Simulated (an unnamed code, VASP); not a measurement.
## GaSb: VASP beside the unnamed code

```xyz
2
Lattice="0.0000 3.0244 3.0244 3.0244 0.0000 3.0244 3.0244 3.0244 0.0000" Properties=species:S:1:pos:R:3 pbc="T T T"
Ga    0.0000    0.0000    0.0000
Sb    1.5122    1.5122    1.5122
```

Alike in both runs: task relaxation of cell and atoms; functional LDA; k mesh 8 × 8 × 8; occupations gaussian, width 0.01 eV; no spin polarisation.

```csv
,VASP,unnamed code
version,VASP 6.6.1,unnamed code
potentials or method,"VASP PAW LDA potentials, release 64 (Ga_d, Sb), cutoff 600 eV","scalar-relativistic, plane waves, PAW"
valence electrons in the cell,18,28
```

The unnamed code gave:

| Quantity | Value |
| --- | --- |
| gap on the k mesh at the Fermi level, each at its own relaxed structure (eV) | 0.08 |
| relaxed volume (Å³/atom) | 27.64 |
| relaxed cell length with the largest relative difference (Å) | 4.276 |

Q: Which values does VASP return?

A: gap on the k mesh at the Fermi level, each at its own relaxed structure (eV): 0.10; relaxed volume (Å³/atom): 27.75; relaxed cell length with the largest relative difference (Å): 4.281.

LDA's correlation is that of Perdew and Zunger in VASP and of Perdew and Wang (1992) in the unnamed code. VASP's potentials hold 18 valence electrons a cell and the unnamed code's 28, so a difference there can come from the potentials and not from the codes.

Neither program's run includes spin-orbit coupling.

Run times:

|  | VASP | unnamed code |
| --- | --- | --- |
| wall time | not given | 1.4 s |
| run on | 1 core | 4 threads |
| processor | Intel Xeon 6975P-C | AMD EPYC 9R45 (Zen 5) |
| launch command | `mpirun -np 1 vasp_std > vasp.out` | `dft run input.yaml --threads 4 --pin off --max-ram 10240MiB --backend cpu --events-out ev --progress --plain --runs-dir out` |

Each time is that of a single run on a shared host, so it is rough. The unnamed code's time covers its whole relaxation, of 3 steps. The unnamed code was a development build. These times show the scale of the cost.
